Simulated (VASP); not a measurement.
Input of a VASP 6.6.1 run:

INCAR

```
ALGO = Normal ; EDIFF = 1E-7
ENCUT = 520 ; GGA = PE
GGA_COMPAT = False ; ISIF = 2
ISMEAR = 0 ; LASPH = True
LCHARG = True ; LMAXMIX = 4
LORBIT = 11 ; LORBMOM = True
LREAL = False ; LSORBIT = True
LVHAR = True ; LWAVE = False
MAGMOM = 0 0 0 0 0 0 0 0 0 0 0 0 0 0 0 0 0 0 0 0 0 0 0 0 0 0 0 0 0 0 ; NBANDS = 68
NELM = 150 ; PREC = Accurate
SIGMA = 0.01
```

Contents of KPOINTS:

```
k-points
0
Gamma
  1 1 1
```

The input POSCAR:

```
H4WO5
1.0
   12.6900000000      0.0000000000      0.0000000000
    0.0000000000     13.1000000000      0.0000000000
    0.0000000000      0.0000000000     13.3000000000
W O H
1 5 4
Direct
    0.4606414500      0.4935137400      0.5333120300
    0.4454649300      0.4740610700      0.6615045100
    0.4581450000      0.4836847300      0.3891812000
    0.6100661900      0.4896458000      0.5339172900
    0.4002324700      0.6258206100      0.5301240600
    0.3756296300      0.3719274800      0.5162210500
    0.4304271100      0.4386267200      0.3383458600
    0.6455334900      0.4833435100      0.5981165400
    0.3800803800      0.6563748100      0.5936000000
    0.3546099300      0.3435114500      0.5804917300
```

Potentials or basis: VASP PAW PBE potentials, release 64 (W_sv, O, H).

Launch:

```bash
$ cat potpaw_PBE.64/W_sv/POTCAR potpaw_PBE.64/O/POTCAR potpaw_PBE.64/H/POTCAR > POTCAR
$ mpirun -np 1 vasp_ncl > vasp.out
```

What does it give for the net moment?

0.00 μB per cell.

Predict the largest force.

0.736 eV/Å.

Forces on the atoms (eV/Å):
```
W    0.030  0.026 -0.047
O   -0.076 -0.100  0.726
O    0.156  0.241 -0.150
O    0.179  0.018 -0.357
O   -0.033  0.155 -0.355
O   -0.084 -0.134 -0.365
H   -0.110 -0.170 -0.118
H    0.021 -0.014  0.208
H   -0.040  0.036  0.204
H   -0.044 -0.058  0.254
```

Timing: the PBE single point with spin-orbit coupling behind this (10 atoms in its input) took 72 min on one MPI rank of Intel Xeon 8259CL. The host was shared with other jobs, which can slow a run.
